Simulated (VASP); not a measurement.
Runs of VASP 6.6.1 on TiO. The structure is that of space group P4/mmm (No. 123), or close to it. The cells are those of the table. 

```tsv
task	level	cell	k mesh	cutoff (eV)	grid for exact exchange (PRECFOCK)	share of exact exchange	gap on the mesh (eV)	pressure (GPa)	relaxed volume (Å³/atom)
relaxation of cell and atoms	RPBE+D3(BJ)	relaxed from a = 3.009, b = 3.009, c = 3.680 Å, 2 atoms	9 × 9 × 7	600	-	-	none	0.0	13.46
relaxation of cell and atoms	PBEsol+D4	relaxed from a = 3.009, b = 3.009, c = 3.680 Å, 2 atoms	9 × 9 × 7	600	-	-	none	0.0	15.58
single point	r2SCAN0	a = 3.049, b = 3.049, c = 3.729 Å, 2 atoms	5 × 5 × 4	580	Normal	0.25	none	(a)	-
single point	PBE+D4	a = 2.975, b = 2.975, c = 3.670 Å, 2 atoms	9 × 9 × 7	600	-	-	none	0.1	-
relaxation of cell and atoms	PBEsol+D3(BJ)	relaxed from a = 3.009, b = 3.009, c = 3.680 Å, 2 atoms	9 × 9 × 7	600	-	-	none	0.0	(b)
single point	PBEsol+D4	a = 2.929, b = 2.929, c = 3.648 Å, 2 atoms	9 × 9 × 7	600	-	-	none	0.1	-
single point	PBE	a = 3.049, b = 3.049, c = 3.729 Å, 2 atoms	9 × 9 × 7	600	-	-	none	-4.2	-
single point	PBE	a = 2.948, b = 2.948, c = 3.605 Å, 2 atoms	9 × 9 × 7	600	-	-	none	8.8	-
```

Alike in all rows: potentials or basis VASP PAW PBE potentials, release 64 (Ti_sv, O); no spin polarisation; smearing fermi-dirac 0.05 eV.

Question: Fill in the values left out.

Answer: (a) -9.2; (b) 15.17.

Caveats: some runs use coarse meshes; semilocal functionals often make such compounds metallic where correlation or magnetic order opens a gap, which also shifts bond lengths (at least some runs); the PAW data sets were made with another functional, which shifts forces and pressure a little (at least some runs); the volume moved by over 15 % at a fixed basis, so the end points are rough (at least some runs); the dispersion term is far too large for a dense solid, which distorts pressure and volume (at least some runs); the stress differs along the axes, from -10 to -1 GPa (at least some runs); the stress differs along the axes, from 2 to 22 GPa (at least some runs).

A gap of «none» marks levels without a gap at the run's occupations.

Wall time of the runs with 2 atoms in the input: PBEsol+D4 single point, 22 s; PBE+D4 single point, 29 s; PBE single point (2 runs), 13 to 51 s each; PBEsol+D4 cell relaxation, 2.7 min; RPBE+D3(BJ) cell relaxation, 2.7 min; PBEsol+D3(BJ) cell relaxation, 2.7 min; r2SCAN0 single point, 21 min. They ran on one MPI rank of various AMD EPYC and Intel Xeon processors. Launch command: `mpirun -np 1 vasp_std > vasp.out`. This isn't a like-for-like benchmark. The hosts were shared, so the times are rough.
